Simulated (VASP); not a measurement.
A run of VASP 6.6.1:

The input INCAR:

```
SYSTEM = InP
PREC     = Accurate       ! precision mode
ENCUT    = 520            ! plane-wave cutoff, eV
EDIFF    = 1E-7           ! SCF threshold, eV
ISMEAR   = 0              ! smearing method
SIGMA    = 0.05           ! smearing width, eV
LREAL    = Auto         
LASPH    = .TRUE.         ! aspherical terms in the spheres
NELM     = 60             ! most SCF steps
ALGO     = Normal         ! electronic algorithm
ISIF     = 2              ! what is computed and relaxed
LWAVE    = .FALSE.        ! write WAVECAR
LCHARG   = .FALSE.        ! write CHGCAR
LDIPOL   = .TRUE.       
IDIPOL   = 3            
DIPOL    = 0.5 0.5 0.500
GGA      = PE             ! functional
IVDW     = 12             ! dispersion correction
IBRION   = 2              ! ionic algorithm
NSW      = 90             ! ionic steps
EDIFFG   = -0.03          ! ionic threshold
KPAR     = 2
```

KPOINTS

```
regular mesh
0
G
  2 3 1
  0 0 0
```

POSCAR

```
InP
1.0
    8.3347933232      0.0000000000      0.0000000000
    0.0000000000      5.8935888786      0.0000000000
    0.0000000000      0.0000000000     22.2510949924
In P
8 8
Selective dynamics
Direct
    0.2500000000      0.5000000000      0.3595328681  F F F
    0.7500000000      0.5000000000      0.3595328681  F F F
    0.5000000000      0.0000000000      0.4531776227  F F F
    0.0000000000      0.0000000000      0.4531776227  F F F
    0.7500000000      0.5000000000      0.5468223773  T T T
    0.2500000000      0.5000000000      0.5468223773  T T T
    0.0000000000      0.0000000000      0.6404671319  T T T
    0.5000000000      0.0000000000      0.6404671319  T T T
    0.5000000000      0.2500000000      0.3595328681  F F F
    0.0000000000      0.2500000000      0.3595328681  F F F
    0.7500000000      0.7500000000      0.4531776227  F F F
    0.2500000000      0.7500000000      0.4531776227  F F F
    0.0000000000      0.2500000000      0.5468223773  T T T
    0.5000000000      0.2500000000      0.5468223773  T T T
    0.2500000000      0.7500000000      0.6404671319  T T T
    0.7500000000      0.7500000000      0.6404671319  T T T
```

Potentials or basis: VASP PAW PBE potentials, release 64 (In_d, P).

The run is started by

```bash
$ cat potpaw_PBE.64/In_d/POTCAR potpaw_PBE.64/P/POTCAR > POTCAR
$ mpirun -np 4 vasp_std > vasp.out
```

Hardware: 4 MPI ranks on AMD EPYC 9R45 96-Core Processor (Zen 5), with other jobs on the host.

How long does it take, and how much memory?

Run time: 31 min on 4 MPI ranks on AMD EPYC 9R45 96-Core Processor (Zen 5), with other jobs on the host, peak memory 0.7 GiB a rank. Counts: scf iterations 299, k points 4, ion steps 22.
